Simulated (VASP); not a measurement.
# Si in VASP: further runs

Si is run at these levels: PBE; tasks: single point.

Program: VASP 6.6.1. These are calculated values, not measurements. Logs are shortened: lines on timing, memory, paths and dates and some standing lists are left out, and cuts for length are marked.

**1. The cell of the first run**

The cell holds a slab with vacuum, 2 atoms: a = 3.813 Å, b = 3.813 Å, c = 28.000 Å, α = 90.00°, β = 90.00°, γ = 120.00°.

**2. Single point, PBE**

Input file INCAR:

```
PREC = Accurate
ENCUT = 520
EDIFF = 1E-6
ISMEAR = 0
SIGMA = 0.1
LREAL = False
LASPH = True
NELM = 60
ALGO = Normal
ISIF = 2
LWAVE = False
LCHARG = False
LDIPOL = True
IDIPOL = 3
DIPOL = 0.5 0.5 0.500
GGA = PE
NBANDS = 11
```

Input file KPOINTS:

```
Automatic mesh
0
Gamma
  15 15 1
```

Input file POSCAR:

```
Si
1.0
    3.8130000000      0.0000000000      0.0000000000
   -1.9065000000      3.3021548646      0.0000000000
    0.0000000000      0.0000000000     28.0000000000
Si
2
Direct
    0.3333333333      0.6666666667      0.5127500000
    0.6666666667      0.3333333333      0.4872500000
```

Potentials or basis: VASP PAW PBE potentials, release 64 (Si).

Launch:

```bash
$ cat potpaw_PBE.64/Si/POTCAR > POTCAR
$ mpirun -np 1 vasp_std > vasp.out
```

OUTCAR:

```text
PREC = Accurate
   ENCUT = 520
   EDIFF = 1E-6
   ISMEAR = 0
   LREAL = False
   LASPH = True
   NELM = 60
   ISIF = 2
   GGA = PE

 ion  position               nearest neighbor table
   1  0.333  0.667  0.513-   2 2.31   2 2.31   2 2.31
   2  0.667  0.333  0.487-   1 2.31   1 2.31   1 2.31

  LATTYP: Found a hexagonal cell.
 ALAT       =     3.8130000000
 C/A-ratio  =     7.3432992394

  Lattice vectors:

 A1 = (   3.8130000000,   0.0000000000,   0.0000000000)
 A2 = (  -1.9065000000,   3.3021548646,   0.0000000000)
 A3 = (   0.0000000000,   0.0000000000,  28.0000000000)

Analysis of symmetry for initial positions (statically):
=====================================================================
 Subroutine PRICEL returns:
 Original cell was already a primitive cell.

 Routine SETGRP: Setting up the symmetry group for a
 hexagonal supercell.

 Subroutine GETGRP returns: Found 12 space group operations
 (whereof 12 operations were pure point group operations)
 out of a pool of 24 trial point group operations.

The static configuration has the point symmetry D_3d.

Analysis of symmetry for dynamics (positions and initial velocities):
=====================================================================
 Subroutine PRICEL returns:
 Original cell was already a primitive cell.

 Routine SETGRP: Setting up the symmetry group for a
 hexagonal supercell.

 Subroutine GETGRP returns: Found 12 space group operations
 (whereof 12 operations were pure point group operations)
 out of a pool of 24 trial point group operations.

The dynamic configuration has the point symmetry D_3d.

 Subroutine INISYM returns: Found 12 space group operations
 (whereof 12 operations are pure point group operations),
 and found     1 'primitive' translations

----------------------------------------------------------------------------------------

                                     Primitive cell

  volume of cell :     352.5513

  direct lattice vectors                    reciprocal lattice vectors
     3.813000000  0.000000000  0.000000000     0.262260687  0.151416278  0.000000000
    -1.906500000  3.302154865  0.000000000     0.000000000  0.302832557  0.000000000
     0.000000000  0.000000000 28.000000000     0.000000000  0.000000000  0.035714286

  length of vectors
     3.813000000  3.813000000 28.000000000     0.302832557  0.302832557  0.035714286

  position of ions in fractional coordinates (direct lattice)
     0.333333333  0.666666667  0.512750000
     0.666666667  0.333333333  0.487250000

  ion indices of the primitive-cell ions
   primitive index   ion index
                 1           1
                 2           2

----------------------------------------------------------------------------------------

 KPOINTS: Automatic mesh

Automatic generation of k-mesh.
 Grid dimensions read from file:
 generate k-points for:   15   15    1

 Generating k-lattice:

  Cartesian coordinates                     Fractional coordinates (reciprocal lattice)
     0.017484046  0.010094419  0.000000000     0.066666667  0.000000000  0.000000000
     0.000000000  0.020188837  0.000000000     0.000000000  0.066666667  0.000000000
     0.000000000  0.000000000  0.035714286     0.000000000  0.000000000  1.000000000

  Length of vectors
     0.020188837  0.020188837  0.035714286

  Shift w.r.t. Gamma in fractional coordinates (k-lattice)
     0.000000000  0.000000000  0.000000000

 Subroutine IBZKPT returns following result:
 ===========================================

 Found     27 irreducible k-points:

 Following reciprocal coordinates:
            Coordinates               Weight
  0.000000  0.000000  0.000000      1.000000
  0.066667 -0.000000  0.000000      6.000000
  0.133333  0.000000  0.000000      6.000000
  0.200000  0.000000  0.000000      6.000000
  0.266667  0.000000  0.000000      6.000000
  0.333333  0.000000  0.000000      6.000000
[... 16 lines left out ...]
  0.333333  0.200000  0.000000     12.000000
  0.400000  0.200000  0.000000      6.000000
 [... further k-points ...]
   k-points           NKPTS =     27   k-points in BZ     NKDIM =     27   number of bands    NBANDS=     11
   number of dos      NEDOS =    301   number of ions     NIONS =      2
   total plane-waves  NPLWV = 164640
   dimension x,y,z NGX =    28 NGY =   28 NGZ =  210
   dimension x,y,z NGXF=    56 NGYF=   56 NGZF=  420
   ions per type =               2
   NGX,Y,Z   is equivalent  to a cutoff of  12.21, 12.21, 12.47 a.u.
   NGXF,Y,Z  is equivalent  to a cutoff of  24.42, 24.42, 24.94 a.u.
 SYSTEM =  unknown system
   PREC   = accura    normal or accurate (medium, high low for compatibility)
   ISTART =      0    job   : 0-new  1-cont  2-samecut
   ICHARG =      2    charge: 1-file 2-atom 10-const
   ISPIN  =      1    spin polarized calculation?
   LNONCOLLINEAR =      F non collinear calculations
   LSORBIT =      F    spin-orbit coupling
   LASPH  =      T    aspherical Exc in radial PAW
   ENCUT  =  520.0 eV  38.22 Ry    6.18 a.u.   7.09  7.09 52.06*2*pi/ulx,y,z
   NELM   =     60;   NELMIN=  2; NELMDL= -5     # of ELM steps
   EDIFF  = 0.1E-05   stopping-criterion for ELM
   LREAL  =      F    real-space projection
   EDIFFG = 0.1E-04   stopping-criterion for IOM
   NSW    =      0    number of steps for IOM
   IBRION =     -1    ionic relax: 0-MD 1-quasi-New 2-CG
   NFREE  =      0    steps in history (QN), initial steepest desc. (CG)
   ISIF   =      2    stress and relaxation
   ISYM   =      2    0-nonsym 1-usesym 2-fastsym
   POTIM  = 0.5000    time-step for ionic-motion
   TEBEG  =    0.0;   TEEND  =   0.0 temperature during run
   PSTRESS=    0.0 pullay stress
   NELECT =       8.0000    total number of electrons
   NUPDOWN=      -1.0000    fix difference up-down
   EMIN   =  10.00;   EMAX   =-10.00  energy-range for DOS
   EFERMI =   0.00;   METHOD = LEGACY
   ISMEAR =     0;   SIGMA  =   0.10  broadening in eV -4-tet -1-fermi 0-gaus
   EFERMI_NEDOS =   21; number of points for ismear=-14 and -15
   IALGO  =     38    algorithm
   IMIX   =      4    mixing-type and parameters
     AMIX     =   0.40;   BMIX     =  1.00
     AMIX_MAG =   1.60;   BMIX_MAG =  1.00
  volume/ion in A,a.u.               =     176.28      1189.57
  Fermi-wavevector in a.u.,A,eV,Ry     =   0.463480  0.875850  2.922714  0.214813
  Thomas-Fermi vector in A             =   1.451675
   LORBIT       =      0    0 simple, 1 ext, 2 COOP (PROOUT), +10 PAW based schemes
   GGA     = PE    functional components
   LHFCALC =     F    Hartree Fock is set to
   AEXX    =    0.0000 exact exchange contribution
   IVDW    =     0    specifies the selected vdW correction
   LEPSILON=     F    determine dielectric tensor
   LRPA    =     F    only Hartree local field effects (RPA)
 non-spin polarized calculation
 Gauss-broadening in eV      SIGMA  =   0.10
  energy-cutoff  :      520.00
  volume of cell :      352.55
 maximum number of plane-waves:      9555
   NGX = 15   NGY = 15   NGZ =105

 number of electron       7.9999999 magnetization

 dipolmoment           0.000000      0.000000     -0.000000 electrons x Angstroem

 Free energy of the ion-electron system (eV)
  ---------------------------------------------------
  ext. energy  EPLUGINS =         0.00000000
  ---------------------------------------------------
  free energy    TOTEN  =        -9.48674745 eV

  energy without entropy =       -9.48574445  energy(sigma->0) =       -9.48624595

 E-fermi :  -3.4143     XC(G=0):  -1.6002

 val. band max:       -3.8431513123   @ k =   0.0000   0.0000   0.0000
 cond. band min:      -3.4142880643   @ k =   0.3333   0.3333   0.0000
 fundamental gap:      0.4288632480
 Fermi energy:        -3.4142880657

 k-point     1 :       0.0000    0.0000    0.0000
  band No.  band energies     occupation
      1     -14.0846      2.00000
      2      -6.7195      2.00000
      3      -3.8432      2.00000
      4      -3.8432      2.00000
      5      -1.4063      0.00000
      6      -0.6535      0.00000
      7       0.1854      0.00000
      8       0.1854      0.00000
      9       0.8985      0.00000
     10       1.1445      0.00000
     11       1.6125      0.00000

 k-point     2 :       0.0667   -0.0000    0.0000
  band No.  band energies     occupation
      1     -14.0310      2.00000
      2      -6.6841      2.00000
      3      -4.2738      2.00000
      4      -3.9484      2.00000
      5      -1.3753      0.00000
      6      -0.3623      0.00000
      7       0.2227      0.00000
      8       0.3855      0.00000
      9       0.9586      0.00000
     10       1.2027      0.00000
     11       1.5661      0.00000

 k-point     3 :       0.1333    0.0000    0.0000
  band No.  band energies     occupation
      1     -13.8710      2.00000
      2      -6.6104      2.00000
      3      -5.1398      2.00000
      4      -4.2078      2.00000
      5      -1.2994      0.00000
      6      -0.4698      0.00000
      7       0.9222      0.00000
      8       0.9789      0.00000
      9       1.1393      0.00000
     10       1.3747      0.00000
     11       1.6858      0.00000
[... 267 lines left out ...]
 k-point    23 :       0.3333    0.2000    0.0000
  band No.  band energies     occupation
      1     -11.6949      2.00000
      2      -9.8288      2.00000
      3      -6.7366      2.00000
      4      -4.2892      2.00000
      5      -2.6571      0.00000
      6       0.7898      0.00000
      7       1.0243      0.00000
      8       2.2458      0.00000
      9       3.5653      0.00000
     10       3.8828      0.00000
     11       4.0693      0.00000

 k-point    24 :       0.4000    0.2000    0.0000
  band No.  band energies     occupation
      1     -11.3930      2.00000
      2     -10.1879      2.00000
      3      -6.8182      2.00000
      4      -4.0209      2.00000
      5      -2.9452      0.00000
      6       0.7886      0.00000
      7       0.8936      0.00000
      8       2.7167      0.00000
      9       3.2330      0.00000
     10       4.6601      0.00000
     11       4.7962      0.00000

 [... further k-points ...]

------------------------ aborting loop because EDIFF is reached ----------------------------------------

 vacuum level on the upper side and lower side of the slab       (xc-potential included)        -0.007        -0.007

  FORCE on cell =-STRESS in cart. coord.  units (eV):
  Direction    XX          YY          ZZ          XY          YZ          ZX
  --------------------------------------------------------------------------------------
  -------------------------------------------------------------------------------------
  Total        0.0687959      0.0687959     -0.5226436      0.0000000      0.0000000      0.0000000
  in kB        0.3126445      0.3126445     -2.3751657      0.0000000      0.0000000      0.0000000
  external PRESSURE =      -0.5832923 kB  Pullay stress =       0.0000000 kB

 VOLUME and BASIS-vectors are now :
 -----------------------------------------------------------------------------
  energy-cutoff  :      520.00
  volume of cell :      352.55
      direct lattice vectors                 reciprocal lattice vectors
     3.813000000  0.000000000  0.000000000     0.262260687  0.151416278  0.000000000
    -1.906500000  3.302154865  0.000000000     0.000000000  0.302832557  0.000000000
     0.000000000  0.000000000 28.000000000     0.000000000  0.000000000  0.035714286

 POSITION                                       TOTAL-FORCE (eV/Angst)
 -----------------------------------------------------------------------------------
     -0.00000      2.20144     14.35700        -0.000000      0.000000     -0.726594
      1.90650      1.10072     13.64300         0.000000     -0.000000      0.726594
 -----------------------------------------------------------------------------------
    total drift:                               -0.000000     -0.000000     -0.000000

  FREE ENERGIE OF THE ION-ELECTRON SYSTEM (eV)
  ---------------------------------------------------
  free  energy   TOTEN  =        -9.4867474504 eV

  energy  without entropy=       -9.4857444463  energy(sigma->0) =       -9.48624595

 vacuum level on the upper side and lower side of the slab         1.171         1.171
```

Run time: 69 s. Hardware: 1 thread of AMD EPYC 9R45 (Zen 5), shared host; peak memory 0.4 GiB.

Results:

```
Free energy            : -9.4867 eV
Largest force          : 0.727 eV/Å
Band gap on the k mesh : zero (filled and empty bands touch)
```

Forces in eV/Å, atoms in the order of the input:
```
Si   0.000  0.000 -0.727
Si   0.000  0.000  0.727
```

**3. Single point, PBE**

Input file INCAR:

```
ALGO = Normal
DIPOL = 0.5 0.5 0.500
EDIFF = 1E-6
ENCUT = 520
GGA = PE
IDIPOL = 3
ISIF = 2
ISMEAR = 0
LASPH = True
LCHARG = False
LDIPOL = True
LREAL = False
LWAVE = False
NBANDS = 11
NELM = 100
PREC = Accurate
SIGMA = 0.1
```

Input file KPOINTS:

```
k-points
0
Gamma
  15 15 1
```

Input file POSCAR:

```
Si
1.0
    3.8130000000      0.0000000000      0.0000000000
   -1.9065000000      3.3021548646      0.0000000000
    0.0000000000      0.0000000000     28.0000000000
Si
2
Direct
    0.3333333333      0.6666666667      0.5178571429
    0.6666666667      0.3333333333      0.4821428571
```

Potentials or basis: VASP PAW PBE potentials, release 64 (Si).

Launch:

```bash
$ cat potpaw_PBE.64/Si/POTCAR > POTCAR
$ mpirun -np 1 vasp_std > vasp.out
```

OUTCAR:

```text
EDIFF = 1E-6
   ENCUT = 520
   GGA = PE
   ISIF = 2
   ISMEAR = 0
   LASPH = True
   LREAL = False
   NELM = 100
   PREC = Accurate

 ion  position               nearest neighbor table
   1  0.333  0.667  0.518-   2 2.42   2 2.42   2 2.42
   2  0.667  0.333  0.482-   1 2.42   1 2.42   1 2.42

  LATTYP: Found a hexagonal cell.
 ALAT       =     3.8130000000
 C/A-ratio  =     7.3432992394

  Lattice vectors:

[... 529 lines left out ...]
 vacuum level on the upper side and lower side of the slab       (xc-potential included)        -0.004        -0.004

  FORCE on cell =-STRESS in cart. coord.  units (eV):
  Direction    XX          YY          ZZ          XY          YZ          ZX
  --------------------------------------------------------------------------------------
  -------------------------------------------------------------------------------------
  Total       -1.1074847     -1.1074847     -2.0292992      0.0000000     -0.0000000      0.0000000
  in kB       -5.0329899     -5.0329899     -9.2221970      0.0000000     -0.0000000      0.0000000
  external PRESSURE =      -6.4293923 kB  Pullay stress =       0.0000000 kB

 VOLUME and BASIS-vectors are now :
 -----------------------------------------------------------------------------
  energy-cutoff  :      520.00
  volume of cell :      352.55
      direct lattice vectors                 reciprocal lattice vectors
     3.813000000  0.000000000  0.000000000     0.262260687  0.151416278  0.000000000
    -1.906500000  3.302154865  0.000000000     0.000000000  0.302832557  0.000000000
     0.000000000  0.000000000 28.000000000     0.000000000  0.000000000  0.035714286

 POSITION                                       TOTAL-FORCE (eV/Angst)
 -----------------------------------------------------------------------------------
     -0.00000      2.20144     14.50000         0.000000      0.000000     -2.025621
      1.90650      1.10072     13.50000        -0.000000      0.000000      2.025621
 -----------------------------------------------------------------------------------
    total drift:                                0.000000     -0.000000      0.000000

  FREE ENERGIE OF THE ION-ELECTRON SYSTEM (eV)
  ---------------------------------------------------
  free  energy   TOTEN  =        -9.0824485067 eV

  energy  without entropy=       -9.0770767017  energy(sigma->0) =       -9.07976260

 vacuum level on the upper side and lower side of the slab         1.145         1.145
```

stdout:

```text
POSCAR found type information on POSCAR Si
 POSCAR found :  1 types and       2 ions
 scaLAPACK will be used
 LDA part: xc-table for (Slater+PW92), standard interpolation
 POSCAR, INCAR and KPOINTS ok, starting setup
 FFT: planning ... GRIDC
 FFT: planning ... GRID_SOFT
 FFT: planning ... GRID
 WAVECAR not read
 entering main loop
```

Run time: 68 s. Hardware: 1 thread of AMD EPYC 9R45 (Zen 5), shared host; peak memory 0.41 GiB.

Results:

```yaml
Free_energy: -9.0824 eV
Largest_force: 2.026 eV/Å
Band_gap_on_the_k_mesh: zero (bands 4 and 5 overlap by 0.58 eV)
```

Forces in eV/Å, atoms in the order of the input:
```
Si   0.000  0.000 -2.026
Si   0.000  0.000  2.026
```

Levels at points of the mesh, in eV from the Fermi level:
```
           k point  band 1  band 2  band 3  band 4  band 5  band 6  band 7  band 8  band 9
(0.00, 0.00, 0.00)  -10.25   -3.77    0.24    0.24    1.13    3.13    3.89    3.89    4.04
```

[end of part 1 of 2]

The gap in the log of VASP goes by the Fermi energy; the results here count the filled bands.